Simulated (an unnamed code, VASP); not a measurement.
# HfPdSe2: VASP beside the unnamed code

File INCAR:

```
ALGO     = Normal         # electronic algorithm
EDIFF    = 1E-6           # SCF threshold, eV
EDIFFG   = -0.04          # ionic threshold
ENCUT    = 600            # plane-wave cutoff, eV
GGA      = PE             # functional
IBRION   = 2              # ionic algorithm
ISIF     = 3              # what is computed and relaxed
ISMEAR   = 0              # smearing method
LASPH    = True           # aspherical terms in the spheres
LCHARG   = False          # write CHGCAR
LREAL    = False          # projectors in reciprocal space
LWAVE    = False          # write WAVECAR
NELM     = 100            # most SCF steps
NSW      = 90             # ionic steps
PREC     = Accurate       # precision mode
SIGMA    = 0.1            # smearing width, eV
```

The input KPOINTS:

```
k-points
0
Gamma
  4 4 4
```

File POSCAR:

```
HfPdSe2
1.0
    4.0259567700      0.0000000000      0.0000000000
    0.0000000000      4.0259567700      0.0000000000
    0.0000000000      0.0000000000      6.8727889300
Hf Pd Se
1 1 2
Direct
    0.5000000000      0.5000000000      0.5000000000
    0.5000000000      0.5000000000      0.0000000000
    0.0000000000      0.0000000000      0.5000000000
    0.0000000000      0.0000000000      0.0000000000
```

Input for the unnamed code:

```yaml
crystal:
  lattice:
    - [4.02595677, 0.0, 0.0]
    - [0.0, 4.02595677, 0.0]
    - [0.0, 0.0, 6.87278893]
  atoms:
    - { symbol: Hf, position: [0.5, 0.5, 0.5] }
    - { symbol: Pd, position: [0.5, 0.5, 0.0] }
    - { symbol: Se, position: [0.0, 0.0, 0.5] }
    - { symbol: Se, position: [0.0, 0.0, 0.0] }
basis:
  ecutwfc: 420
kpoints:
  mp_grid: { grid: [4, 4, 4] }
hamiltonian:
  xc: pbe
scf:
  occupations: { method: gaussian, width: 0.1 }
  lower_state_search: "off"
output:
  forces: true
  stress: true
  eigenvalues: true
relax:
  adjacent_minimum: "off"
  f_tol: 0.04
  max_steps: 70
  cell: { stress_tol: 0.4 }
```

Alike in both runs: task relaxation of cell and atoms; functional PBE; k mesh 4 × 4 × 4; occupations gaussian, width 0.1 eV; no spin polarisation.

```csv
,VASP,unnamed code
version,VASP 6.6.1,unnamed code
potentials or method,"VASP PAW PBE potentials, release 64 (Hf_pv, Pd, Se), cutoff 600 eV","scalar-relativistic, plane waves, PAW"
valence electrons in the cell,32,76
```

|  | VASP | unnamed code | unnamed code less VASP |
| --- | --- | --- | --- |
| gap on the k mesh at the Fermi level, each at its own relaxed structure (eV) | none | none | - |
| relaxed volume (Å³/atom) | 20.70 | 20.73 | +0.032 |
| relaxed length of the cell vector where the two differ most in proportion (Å) | 5.857 | 5.841 | -0.0163 |

A gap of «none» marks a metal or a gap that the smearing closes. VASP's potentials hold 32 valence electrons a cell and the unnamed code's 76, so a difference there can come from the potentials and not from the codes.

The k mesh is coarse, so the values compare programs but aren't converged. Spin-orbit coupling is off throughout. Noted on VASP's run: the volume moved by over 15 %.

How long it took:

|  | VASP | unnamed code |
| --- | --- | --- |
| wall time | not given | 88 s |
| run on | 1 core | 1 thread |
| processor | Intel Xeon Platinum 8488C (Sapphire Rapids) | Intel Xeon at 2.7 GHz |
| launch command | `mpirun -np 1 vasp_std > vasp.out` | `dft run input.yaml --threads 1 --pin off --max-ram 2560MiB --backend cpu --events-out ev --progress --plain --runs-dir out` |

Each run was timed once on a shared host, so it is rough. The unnamed code's time covers its whole relaxation, of 9 steps. The unnamed code was a development build.
